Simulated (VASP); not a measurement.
A run of VASP 6.6.1 is set up as follows.

Contents of INCAR:

```
ALGO = Normal
EDIFF = 1E-7
EDIFFG = -0.002
ENCUT = 500
GGA = CA
GGA_COMPAT = False
IBRION = 2
ISIF = 3
ISMEAR = 0
LASPH = True
LCHARG = False
LREAL = False
LWAVE = False
NELM = 120
NELMIN = 4
NSW = 100
PREC = Accurate
SIGMA = 0.1
```

The input KPOINTS:

```
k-points
0
Gamma
  14 14 14
```

POSCAR

```
Ti
1.0
   -1.5855511019      1.5855511019      1.5855511019
    1.5855511019     -1.5855511019      1.5855511019
    1.5855511019      1.5855511019     -1.5855511019
Ti
1
Direct
    0.0000000000      0.0000000000      0.0000000000
```

Potentials or basis: VASP PAW LDA potentials, release 64 (Ti_sv).

Command:

```console
$ cat potpaw_LDA.64/Ti_sv/POTCAR > POTCAR
$ mpirun -np 1 vasp_std > vasp.out
```

(1) Predict the space group after relaxing (to 0.1 Å).

(2) Predict the relaxed cell.

(3) Predict the relaxed volume.

Answers

(1) Im-3m (No. 229).

(2) a = 2.738 Å, b = 2.738 Å, c = 2.738 Å, α = 109.47°, β = 109.47°, γ = 109.47°.

(3) 15.81 Å³/atom.

Timing: the LDA cell relaxation behind this took 53 s on one MPI rank of Intel Xeon 8481C. The host was shared with other jobs, which can slow a run.
